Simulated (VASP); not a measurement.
Set up this calculation in VASP 6.6.1, as the native input.

| Property | Result |
| --- | --- |
| Task | single point |
| Functional | PBE |
| Potentials or basis | VASP PAW PBE potentials, release 64 (Tl_d, Ru_pv) |
| Cutoff | 500 eV |
| k mesh | 6 × 6 × 6 |
| Occupations | gaussian, width 0.1 eV |
| Spin | no spin polarisation |
| Dipole correction | no |
| Further INCAR settings | ALGO = Normal; EDIFF = 1e-06; NBANDS = 27 |

The structure of Tl2Ru lies in POSCAR:

```
Tl2Ru
1.0
   -2.2520333224      2.2520333224      3.6935662202
    2.2520333224     -2.2520333224      3.6935662202
    2.2520333224      2.2520333224     -3.6935662202
Tl Ru
2 1
Direct
    0.5930000000      0.5930000000      0.0000000000
    0.4070000000      0.4070000000      0.0000000000
    0.0000000000      0.0000000000      0.0000000000
```

These files were run (other wordings do the same):

INCAR

```
SYSTEM = Tl2Ru
PREC = Accurate
ENCUT = 500
EDIFF = 1E-6
ISMEAR = 0
SIGMA = 0.1
LREAL = .FALSE.
LASPH = .TRUE.
NELM = 120
ALGO = Normal
ISIF = 2
LWAVE = .FALSE.
LCHARG = .FALSE.
GGA = PE
NBANDS = 27
GGA_COMPAT = .FALSE.
```

KPOINTS

```
regular mesh
0
G
  6 6 6
  0 0 0
```

Potentials or basis: VASP PAW PBE potentials, release 64 (Tl_d, Ru_pv).

Run with:

```bash
$ cat potpaw_PBE.64/Tl_d/POTCAR potpaw_PBE.64/Ru_pv/POTCAR > POTCAR
$ mpirun -np 1 vasp_std > vasp.out
```

It gave:

```
Pressure               : 168.5 GPa
Largest force          : 184.705 eV/Å
Band gap on the k mesh : zero (bands 20 and 21 overlap by 0.84 eV)
```

Caveat: atoms lie so close that the PAW spheres overlap strongly, which falsifies energies and pressures; the stress differs along the axes, from -13 to 532 GPa; spin-orbit coupling is left out, which moves the levels of the heavy elements; forces of over 1 eV/Å act on the atoms, so gaps and moduli don't describe the material at rest.

It took 51 s on 1 thread of Intel Xeon 8481C, with other jobs on the host, peak memory 0.23 GiB.
